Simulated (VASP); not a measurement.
# MnS (Fm-3m) in VASP: a series of runs

The runs below take MnS through single point, electric field gradients, with PBE, LDA, PBEsol.

All numbers are computed with VASP 6.6.1; they aren't measurements. Logs are shortened: lines on timing, memory, paths and dates and some standing lists are left out, and cuts for length are marked.

## 1. The cell of the first run

The structure is cubic, space group Fm-3m (No. 225). The conventional cell has a = 5.224 Å, b = 5.224 Å, c = 5.224 Å, α = 90.00°, β = 90.00°, γ = 90.00°. Mn (site symmetry m-3m) has 6 S at 2.61 Å within 3.4 Å. S (site symmetry m-3m) has 6 Mn at 2.61 Å within 3.4 Å.

## 2. Single point, PBE

Input file POSCAR:

```
MnS
1.0
    0.0000000000      2.6122500000      2.6122500000
    2.6122500000      0.0000000000      2.6122500000
    2.6122500000      2.6122500000      0.0000000000
Mn S
1 1
Direct
    0.0000000000      0.0000000000      0.0000000000
    0.5000000000      0.5000000000      0.5000000000
```

Input file INCAR.step1:

```
ALGO = Normal ; EDIFF = 1E-7
ENCUT = 520 ; GGA = PE
ISIF = 2 ; ISMEAR = -1
LASPH = T ; LCHARG = T
LMAXMIX = 4 ; LREAL = F
LWAVE = F ; NBANDS = 16
NELM = 60 ; PREC = Accurate
SIGMA = 0.03
```

Input file KPOINTS.step1:

```
k-points
0
Gamma
  14 14 14
```

Input file INCAR.step2:

```
ALGO = Normal ; EDIFF = 1E-7
ENCUT = 520 ; GGA = PE
ICHARG = 11 ; ISIF = 2
ISMEAR = -5 ; LASPH = T
LCHARG = F ; LMAXMIX = 4
LORBIT = 10 ; LREAL = F
LWAVE = F ; NEDOS = 1001
NELM = 60 ; PREC = Accurate
SIGMA = 0.03
```

Input file KPOINTS.step2:

```
k-points
0
Gamma
  21 21 21
```

Potentials or basis: VASP PAW PBE potentials, release 64 (Mn_pv, S).

Command:

```sh
$ cat potpaw_PBE.64/Mn_pv/POTCAR potpaw_PBE.64/S/POTCAR > POTCAR
$ cp INCAR.step1 INCAR
$ cp KPOINTS.step1 KPOINTS
$ mpirun -np 1 vasp_std > vasp.out
$ cp INCAR.step2 INCAR
$ cp KPOINTS.step2 KPOINTS
$ mpirun -np 1 vasp_std > vasp.out
```

OUTCAR:

```text
EDIFF = 1E-7
   ENCUT = 520
   GGA = PE
   ICHARG = 11
   ISIF = 2
   ISMEAR = -5
   LASPH = T
   LORBIT = 10
   LREAL = F
   NELM = 60
   PREC = Accurate

 ion  position               nearest neighbor table
   1  0.000  0.000  0.000-   2 2.61   2 2.61   2 2.61   2 2.61   2 2.61   2 2.61
   2  0.500  0.500  0.500-   1 2.61   1 2.61   1 2.61   1 2.61   1 2.61   1 2.61

  LATTYP: Found a face centered cubic cell.
 ALAT       =     5.2245000000

  Lattice vectors:

 A1 = (   0.0000000000,   2.6122500000,   2.6122500000)
 A2 = (   2.6122500000,   0.0000000000,   2.6122500000)
 A3 = (   2.6122500000,   2.6122500000,   0.0000000000)

Analysis of symmetry for initial positions (statically):
=====================================================================
 Subroutine PRICEL returns:
 Original cell was already a primitive cell.

 Routine SETGRP: Setting up the symmetry group for a
 face centered cubic supercell.

 Subroutine GETGRP returns: Found 48 space group operations
 (whereof 48 operations were pure point group operations)
 out of a pool of 48 trial point group operations.

The static configuration has the point symmetry O_h .

Analysis of symmetry for dynamics (positions and initial velocities):
=====================================================================
 Subroutine PRICEL returns:
 Original cell was already a primitive cell.

 Routine SETGRP: Setting up the symmetry group for a
 face centered cubic supercell.

 Subroutine GETGRP returns: Found 48 space group operations
 (whereof 48 operations were pure point group operations)
 out of a pool of 48 trial point group operations.

The dynamic configuration has the point symmetry O_h .

 Subroutine INISYM returns: Found 48 space group operations
 (whereof 48 operations are pure point group operations),
 and found     1 'primitive' translations

----------------------------------------------------------------------------------------

                                     Primitive cell

  volume of cell :      35.6512

  direct lattice vectors                    reciprocal lattice vectors
     0.000000000  2.612250000  2.612250000    -0.191405876  0.191405876  0.191405876
     2.612250000  0.000000000  2.612250000     0.191405876 -0.191405876  0.191405876
     2.612250000  2.612250000  0.000000000     0.191405876  0.191405876 -0.191405876

  length of vectors
     3.694279378  3.694279378  3.694279378     0.331524702  0.331524702  0.331524702

  position of ions in fractional coordinates (direct lattice)
     0.000000000  0.000000000  0.000000000
     0.500000000  0.500000000  0.500000000

  ion indices of the primitive-cell ions
   primitive index   ion index
                 1           1
                 2           2

----------------------------------------------------------------------------------------

 KPOINTS: k-points

Automatic generation of k-mesh.
 Grid dimensions read from file:
 generate k-points for:   21   21   21

 Generating k-lattice:

  Cartesian coordinates                     Fractional coordinates (reciprocal lattice)
    -0.009114566  0.009114566  0.009114566     0.047619048  0.000000000  0.000000000
     0.009114566 -0.009114566  0.009114566     0.000000000  0.047619048  0.000000000
     0.009114566  0.009114566 -0.009114566     0.000000000  0.000000000  0.047619048

  Length of vectors
     0.015786891  0.015786891  0.015786891

  Shift w.r.t. Gamma in fractional coordinates (k-lattice)
     0.000000000  0.000000000  0.000000000

 TETIRR: Found   1276 inequivalent tetrahedra from    55566

 Subroutine IBZKPT returns following result:
 ===========================================

 Found    286 irreducible k-points:

 Following reciprocal coordinates:
            Coordinates               Weight
  0.000000  0.000000  0.000000      1.000000
  0.047619  0.000000  0.000000      8.000000
  0.095238  0.000000  0.000000      8.000000
  0.142857  0.000000  0.000000      8.000000
  0.190476  0.000000  0.000000      8.000000
  0.238095  0.000000  0.000000      8.000000
[... 16 lines left out ...]
 -0.428571  0.047619  0.000000     24.000000
 -0.380952  0.047619  0.000000     24.000000
 [... further k-points ...]
   k-points           NKPTS =    286   k-points in BZ     NKDIM =    286   number of bands    NBANDS=     13
   number of dos      NEDOS =   1001   number of ions     NIONS =      2
   total plane-waves  NPLWV =  21952
   dimension x,y,z NGX =    28 NGY =   28 NGZ =   28
   dimension x,y,z NGXF=    56 NGYF=   56 NGZF=   56
   ions per type =               1   1
   NGX,Y,Z   is equivalent  to a cutoff of  12.60, 12.60, 12.60 a.u.
   NGXF,Y,Z  is equivalent  to a cutoff of  25.20, 25.20, 25.20 a.u.
 SYSTEM =  unknown system
   PREC   = accura    normal or accurate (medium, high low for compatibility)
   ISTART =      0    job   : 0-new  1-cont  2-samecut
   ICHARG =     11    charge: 1-file 2-atom 10-const
   ISPIN  =      1    spin polarized calculation?
   LNONCOLLINEAR =      F non collinear calculations
   LSORBIT =      F    spin-orbit coupling
   LASPH  =      T    aspherical Exc in radial PAW
   ENCUT  =  520.0 eV  38.22 Ry    6.18 a.u.   6.87  6.87  6.87*2*pi/ulx,y,z
   NELM   =     60;   NELMIN=  2; NELMDL=  0     # of ELM steps
   EDIFF  = 0.1E-06   stopping-criterion for ELM
   LREAL  =      F    real-space projection
   EDIFFG = 0.1E-05   stopping-criterion for IOM
   NSW    =      0    number of steps for IOM
   IBRION =     -1    ionic relax: 0-MD 1-quasi-New 2-CG
   NFREE  =      0    steps in history (QN), initial steepest desc. (CG)
   ISIF   =      2    stress and relaxation
   ISYM   =      2    0-nonsym 1-usesym 2-fastsym
   POTIM  = 0.5000    time-step for ionic-motion
   TEBEG  =    0.0;   TEEND  =   0.0 temperature during run
   PSTRESS=    0.0 pullay stress
   NELECT =      19.0000    total number of electrons
   NUPDOWN=      -1.0000    fix difference up-down
   EMIN   =  10.00;   EMAX   =-10.00  energy-range for DOS
   EFERMI =   0.00;   METHOD = LEGACY
   ISMEAR =    -5;   SIGMA  =   0.03  broadening in eV -4-tet -1-fermi 0-gaus
   EFERMI_NEDOS =   21; number of points for ismear=-14 and -15
   IALGO  =     38    algorithm
   IMIX   =      4    mixing-type and parameters
     AMIX     =   0.40;   BMIX     =  1.00
     AMIX_MAG =   1.60;   BMIX_MAG =  1.00
  volume/ion in A,a.u.               =      17.83       120.29
  Fermi-wavevector in a.u.,A,eV,Ry     =   1.327297  2.508227 23.969603  1.761716
  Thomas-Fermi vector in A             =   2.456619
   LORBIT       =     10    0 simple, 1 ext, 2 COOP (PROOUT), +10 PAW based schemes
   GGA     = PE    functional components
   LHFCALC =     F    Hartree Fock is set to
   AEXX    =    0.0000 exact exchange contribution
   IVDW    =     0    specifies the selected vdW correction
   LEPSILON=     F    determine dielectric tensor
   LRPA    =     F    only Hartree local field effects (RPA)
 non-spin polarized calculation
 Fermi weights with tetrahedron method with Bloechl corrections
  energy-cutoff  :      520.00
  volume of cell :       35.65
 maximum number of plane-waves:       975

 number of electron      18.9999984 magnetization

 Free energy of the ion-electron system (eV)
  ---------------------------------------------------
  ext. energy  EPLUGINS =         0.00000000
  ---------------------------------------------------
  free energy    TOTEN  =       -11.83483050 eV

  energy without entropy =      -11.83483050  energy(sigma->0) =      -11.83483050

 E-fermi :   5.9735     XC(G=0): -10.6847

 val. band max:        6.0141182651   @ k =   0.1429   0.0000   0.0000
 cond. band min:       5.9665337321   @ k =   0.1429   0.0952   0.0476
 fundamental gap:     -0.0475845331
 Fermi energy:         5.9735358701

 k-point     1 :       0.0000    0.0000    0.0000
  band No.  band energies     occupation
      1     -41.8392      2.00000
      2     -41.8392      2.00000
      3     -41.8392      2.00000
      4      -8.2821      2.00000
      5       4.3010      2.00000
      6       4.3010      2.00000
      7       4.3010      2.00000
      8       5.1019      2.00000
      9       5.1019      2.00000
     10       5.1019      2.00000
     11       5.1755      2.00000
     12       5.1755      2.00000
     13       8.4789      0.00000

 k-point     2 :       0.0476    0.0000    0.0000
  band No.  band energies     occupation
      1     -41.8394      2.00000
      2     -41.8393      2.00000
      3     -41.8393      2.00000
      4      -8.2608      2.00000
      5       4.0750      2.00000
      6       4.1595      2.00000
      7       4.1595      2.00000
      8       5.1229      2.00000
      9       5.1229      2.00000
     10       5.1829      2.00000
     11       5.3242      2.00000
     12       5.3242      2.00000
     13       8.6287      0.00000

 k-point     3 :       0.0952    0.0000    0.0000
  band No.  band energies     occupation
      1     -41.8400      2.00000
      2     -41.8393      2.00000
      3     -41.8393      2.00000
      4      -8.1980      2.00000
      5       3.5730      2.00000
      6       3.8797      2.00000
      7       3.8797      2.00000
      8       5.1643      2.00000
      9       5.1643      2.00000
     10       5.3040      2.00000
     11       5.6457      2.00255
     12       5.6457      2.39508
     13       9.0178      0.00000

 k-point     4 :       0.1429    0.0000    0.0000
  band No.  band energies     occupation
      1     -41.8409      2.00000
      2     -41.8395      2.00000
      3     -41.8395      2.00000
      4      -8.0963      2.00000
      5       2.9628      2.00000
      6       3.5809      2.00000
      7       3.5809      2.00000
      8       5.2279      2.00000
      9       5.2279      2.00000
     10       5.4035      2.00000
     11       6.0141      1.17604
     12       6.0141      0.19919
     13       9.5177      0.00000

 k-point     5 :       0.1905    0.0000    0.0000
  band No.  band energies     occupation
      1     -41.8421      2.00000
      2     -41.8396      2.00000
      3     -41.8396      2.00000
      4      -7.9608      2.00000
      5       2.3202      2.00000
      6       3.2980      2.00000
      7       3.2980      2.00000
      8       5.3107      2.00000
      9       5.3107      2.00000
     10       5.4924      2.00000
     11       6.3900     -0.06698
     12       6.3900      0.00000
     13       9.9869      0.00000
[... 257 lines left out ...]
 k-point    22 :      -0.4762    0.0476    0.0000
  band No.  band energies     occupation
      1     -41.8482      2.00000
      2     -41.8407      2.00000
      3     -41.8405      2.00000
      4      -7.0719      2.00000
      5      -0.2870      2.00000
      6       2.3367      2.00000
      7       2.3680      2.00000
      8       5.7881      2.00000
      9       5.7943      2.00000
     10       6.0269      0.00000
     11       7.8214      0.00000
     12       7.9394      0.00000
     13       9.6839      0.00000

 k-point    23 :      -0.4286    0.0476    0.0000
  band No.  band energies     occupation
      1     -41.8479      2.00000
      2     -41.8406      2.00000
      3     -41.8405      2.00000
      4      -7.1178      2.00000
      5      -0.1835      2.00000
      6       2.3754      2.00000
      7       2.3899      2.00000
      8       5.7579      2.00000
      9       5.7772      2.00000
     10       5.9975      0.00157
     11       7.6863      0.00000
     12       7.9575      0.00000
     13       9.7521      0.00000

 k-point    24 :      -0.3810    0.0476    0.0000
  band No.  band energies     occupation
      1     -41.8473      2.00000
      2     -41.8406      2.00000
      3     -41.8403      2.00000
      4      -7.2245      2.00000
      5       0.0663      2.00000
      6       2.4569      2.00000
      7       2.4604      2.00000
      8       5.6926      2.00000
      9       5.7278      2.00000
     10       5.9340      2.17946
     11       7.4816      0.00000
     12       7.8683      0.00000
     13       9.9235      0.00000

 [... further k-points ...]

------------------------ aborting loop because EDIFF is reached ----------------------------------------

  FORCE on cell =-STRESS in cart. coord.  units (eV):
  Direction    XX          YY          ZZ          XY          YZ          ZX
  --------------------------------------------------------------------------------------
  -------------------------------------------------------------------------------------
  Total       -5.6496669     -5.6496669     -5.6496669      0.0000000      0.0000000      0.0000000
  in kB     -253.8979632   -253.8979632   -253.8979632      0.0000000      0.0000000      0.0000000
  external PRESSURE =    -253.8979632 kB  Pullay stress =       0.0000000 kB

 VOLUME and BASIS-vectors are now :
 -----------------------------------------------------------------------------
  energy-cutoff  :      520.00
  volume of cell :       35.65
      direct lattice vectors                 reciprocal lattice vectors
     0.000000000  2.612250000  2.612250000    -0.191405876  0.191405876  0.191405876
     2.612250000  0.000000000  2.612250000     0.191405876 -0.191405876  0.191405876
     2.612250000  2.612250000  0.000000000     0.191405876  0.191405876 -0.191405876

 POSITION                                       TOTAL-FORCE (eV/Angst)
 -----------------------------------------------------------------------------------
      0.00000      0.00000      0.00000        -0.000000      0.000000      0.000000
      2.61225      2.61225      2.61225         0.000000      0.000000     -0.000000
 -----------------------------------------------------------------------------------
    total drift:                               -0.000000      0.000000      0.000000

  FREE ENERGIE OF THE ION-ELECTRON SYSTEM (eV)
  ---------------------------------------------------
  free  energy   TOTEN  =       -11.8348305008 eV

  energy  without entropy=      -11.8348305008  energy(sigma->0) =      -11.83483050

 total charge

# of ion       s       p       d       tot
------------------------------------------
    1        0.188   6.123   5.084  11.395
    2        1.325   2.296   0.000   3.620
--------------------------------------------------
tot          1.512   8.419   5.084  15.015
```

It took 57 s on 1 thread of AMD EPYC 9R45 (Zen 5), shared host; peak memory 0.23 GiB.

Results:

| Property | Result |
| --- | --- |
| Valence electrons inside the program's atomic spheres | Mn 11.39; S 3.62 |

Caveat: an odd number of electrons without spin polarisation forces a metal; a magnetic or distorted state may lie lower; the run has no spin polarisation; semilocal functionals often make such compounds metallic where correlation or magnetic order opens a gap, which also shifts bond lengths. Spin polarisation is off, so any magnetic state and its effect on volume and gap are missing.

[end of part 1 of 2]
